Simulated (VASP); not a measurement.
Here is a VASP 6.6.1 calculation.

INCAR

```
  PREC = Accurate
  ENCUT = 520
  EDIFF = 1E-6
  ISMEAR = -1
  SIGMA = 0.05
  LREAL = F
  LASPH = T
  NELM = 100
  ALGO = Normal
  ISIF = 2
  LWAVE = F
  LCHARG = F
  GGA = CA
  NBANDS = 12
```

Contents of KPOINTS:

```
regular mesh
0
Gamma
  10 10 10
```

Contents of POSCAR:

```
AlOs
1.0
    2.9979119800      0.0000000000      0.0000000000
    0.0000000000      2.9979119800      0.0000000000
    0.0000000000      0.0000000000      2.9979119800
Al Os
1 1
Direct
    0.0250000000      0.0250000000      0.0250000000
    0.4750000000      0.4750000000      0.4750000000
```

Potentials or basis: VASP PAW LDA potentials, release 64 (Al, Os).

Launch:

```sh
$ cat potpaw_LDA.64/Al/POTCAR potpaw_LDA.64/Os/POTCAR > POTCAR
$ mpirun -np 1 vasp_std > vasp.out
```

(1) What does it give for the largest force?

(2) What does it give for the pressure?

Results:

(1) 2.592 eV/Å.

(2) 0.9 GPa.

Caveat: the cell differs from its parent crystal (shortest bond scaled by 1.1); forces of over 1 eV/Å act on the atoms, so gaps and moduli don't describe the material at rest.

Run time: the LDA single point behind this (2 atoms in its input) took 8.8 s of wall time on one MPI rank of Intel Xeon 6975P-C (Granite Rapids). The host was shared with other jobs.
